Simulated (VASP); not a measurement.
Wanted: the native input for a VASP 6.6.1 run.

| Item | Value |
| --- | --- |
| Task | relaxation of cell and atoms |
| Functional | PBE |
| Potentials or basis | VASP PAW PBE potentials, release 64 (La, B) |
| Cutoff | 500 eV |
| k mesh | 4 × 4 × 4 |
| Occupations | gaussian, width 0.2 eV |
| Spin | no spin polarisation |
| Dipole correction | no |
| Further INCAR settings | ALGO = Normal; EDIFF = 1e-07; IBRION = 2; EDIFFG = -0.08; NSW = 36; ISIF = 3 |

The structure of LaB6 lies in POSCAR:

```
LaB6
1.0
    4.4848224900      0.0000000000      0.0000000000
    0.0000000000      4.4848224900      0.0000000000
    0.0000000000      0.0000000000      4.4848224900
La B
1 6
Direct
    0.0000000000      0.0000000000      0.0000000000
    0.0000000000      0.5000000000      0.5000000000
    0.5000000000      0.0000000000      0.5000000000
    0.5000000000      0.5000000000      0.0000000000
    0.5000000000      0.0000000000      0.0000000000
    0.0000000000      0.5000000000      0.0000000000
    0.0000000000      0.0000000000      0.5000000000
```

The cell was generated, and may not be a known phase.

One way to write it, as run:

INCAR

```
PREC = Accurate ; ENCUT = 500
EDIFF = 1E-7 ; ISMEAR = 0
SIGMA = 0.2 ; LREAL = False
LASPH = True ; NELM = 200
ALGO = Normal ; ISIF = 3
LWAVE = False ; LCHARG = False
GGA = PE ; IBRION = 2
NSW = 36 ; EDIFFG = -0.08
GGA_COMPAT = False ; NELMIN = 4
LMAXMIX = 6
```

KPOINTS

```
Automatic mesh
0
Gamma
  4 4 4
```

Potentials or basis: VASP PAW PBE potentials, release 64 (La, B).

The run is started by

```bash
$ cat potpaw_PBE.64/La/POTCAR potpaw_PBE.64/B/POTCAR > POTCAR
$ mpirun -np 1 vasp_std > vasp.out
```

It gave:

| Property | Result |
| --- | --- |
| Relaxed volume | 11.08 Å³/atom |
| Relaxed cell | a = 4.264 Å, b = 4.264 Å, c = 4.264 Å, α = 90.00°, β = 90.00°, γ = 90.00° |
| Space group after relaxing (to 0.1 Å) | Pm-3m (No. 221) |
| Energy gained by relaxing | 75.7 meV/atom |
| Ionic steps | 3 |
| Pressure after relaxing | -0.1 GPa |
| Band gap on the k mesh | zero (an odd number of electrons rules out a gap without spin polarisation) |

Caveat: spin-orbit coupling is left out, which moves the levels of the heavy elements; an odd number of electrons without spin polarisation forces a metal; a magnetic or distorted state may lie lower.

Wall time 75 s on 1 thread of Intel(R) Xeon(R) Processor (Emerald Rapids) (shared host), peak memory 0.22 GiB.
